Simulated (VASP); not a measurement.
Set up this calculation in VASP 6.6.1, as the native input.

| Property | Result |
| --- | --- |
| Task | relaxation of the atoms |
| Functional | PBE |
| Potentials or basis | VASP PAW PBE potentials, release 64 (Si, Ni) |
| Cutoff | 520 eV |
| k mesh | 8 × 8 × 8 |
| Occupations | gaussian, width 0.1 eV |
| Spin | no spin polarisation |
| Dipole correction | no |
| Further INCAR settings | ALGO = Normal; EDIFF = 1e-07; IBRION = 2; EDIFFG = -0.01; NSW = 50 |

The structure of SiNi lies in POSCAR:

```
SiNi
1.0
    4.3787633226      0.0000000000      0.0000000000
    0.0000000000      4.3787633226      0.0000000000
    0.0000000000      0.0000000000      4.3787633226
Si Ni
4 4
Direct
    0.6531902129      0.1531902129      0.3468097871
    0.1531902129      0.3468097871      0.6531902129
    0.3468097871      0.6531902129      0.1531902129
    0.8468097871      0.8468097871      0.8468097871
    0.3502061501      0.8502061501      0.6497938499
    0.8502061501      0.6497938499      0.3502061501
    0.6497938499      0.3502061501      0.8502061501
    0.1497938499      0.1497938499      0.1497938499
```

The input as run:

INCAR

```
SYSTEM = SiNi
  PREC = Accurate
  ENCUT = 520
  EDIFF = 1E-7
  ISMEAR = 0
  SIGMA = 0.1
  LREAL = .False.
  LASPH = .True.
  NELM = 120
  ALGO = Normal
  ISIF = 2
  LWAVE = .False.
  LCHARG = .False.
  GGA = PE
  IBRION = 2
  NSW = 50
  EDIFFG = -0.01
  GGA_COMPAT = .False.
  NELMIN = 4
```

KPOINTS

```
regular mesh
0
Gamma
  8 8 8
  0 0 0
```

Potentials or basis: VASP PAW PBE potentials, release 64 (Si, Ni).

The run is started by

```bash
$ cat potpaw_PBE.64/Si/POTCAR potpaw_PBE.64/Ni/POTCAR > POTCAR
$ mpirun -np 1 vasp_std > vasp.out
```

Results of the run:

```
Energy gained by relaxing    : 0.0 meV/atom
Ionic steps                  : 3
Pressure after relaxing      : 21.3 GPa
Largest force after relaxing : 0.006 eV/Å
Band gap on the k mesh       : zero (bands 28 and 29 overlap by 1.33 eV)
```

It took 5.7 min on 1 thread of Oxide Virtual Turin-like Processor, with other jobs on the host, peak memory 0.23 GiB.
